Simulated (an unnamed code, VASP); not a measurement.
# One calculation of Ta3Sb4, two programs

```
Ta Sb
1.0
     3.54360    0.00000    0.00000
    -1.77180    3.06885    0.00000
     0.00000    0.00000   14.31841
Ta Sb
3 4
Direct
  0.00000 0.00000 0.72699
  0.00000 0.00000 0.27301
  0.00000 0.00000 0.00000
  0.33333 0.66667 0.86374
  0.33333 0.66667 0.40820
  0.66667 0.33333 0.13626
  0.66667 0.33333 0.59180
```

Change from the starting cell: ordered vacancies on the cation sites of nickel arsenide (P-3m1, No. 164).

Alike in both runs: functional PBE; k mesh 12 × 12 × 4; occupations gaussian, width 0.1 eV; no spin polarisation.

The unnamed code relaxed the structure, and its values are those at the end. VASP's run is a single point on that final structure, the one shown.

|  | VASP | unnamed code |
| --- | --- | --- |
| version | VASP 6.6.1 | unnamed code |
| potentials or method | VASP PAW PBE potentials, release 64 (Ta_pv, Sb) | scalar-relativistic, plane waves, PAW |
| plane-wave cutoff (eV) | 520 | 420 |
| valence electrons in the cell | 53 | 99 |

VASP gave:

- gap on the k mesh at the Fermi level (eV): none
- pressure (GPa): 0.0
- rms of the force components (eV/Å): 0.005

Task: Which values does the unnamed code return?

Result: gap on the k mesh at the Fermi level (eV): none; pressure (GPa): 0.0; rms of the force components (eV/Å): 0.001.

A gap of «none» marks a metal or a gap that the smearing closes. VASP's potentials hold 53 valence electrons a cell and the unnamed code's 99, so a difference there can come from the potentials and not from the codes.

Spin-orbit coupling is off throughout.

Cost of the runs:

|  | unnamed code | VASP |
| --- | --- | --- |
| wall time | 5.3 min | not given |
| run on | 1 thread | 1 core |
| processor | Intel Xeon at 2.5 GHz (Skylake/Cascade Lake) | Intel Xeon 6975P-C (Granite Rapids) |
| launch command | `dft run input.yaml --threads 1 --pin off --max-ram 2560MiB --backend cpu --events-out ev --progress --plain --runs-dir out` | `mpirun -np 1 vasp_std > vasp.out` |

Each run was timed once on a shared host, so it is rough. The unnamed code's time covers its whole relaxation, of 5 steps. The unnamed code was a development build. These times show the scale of the cost.
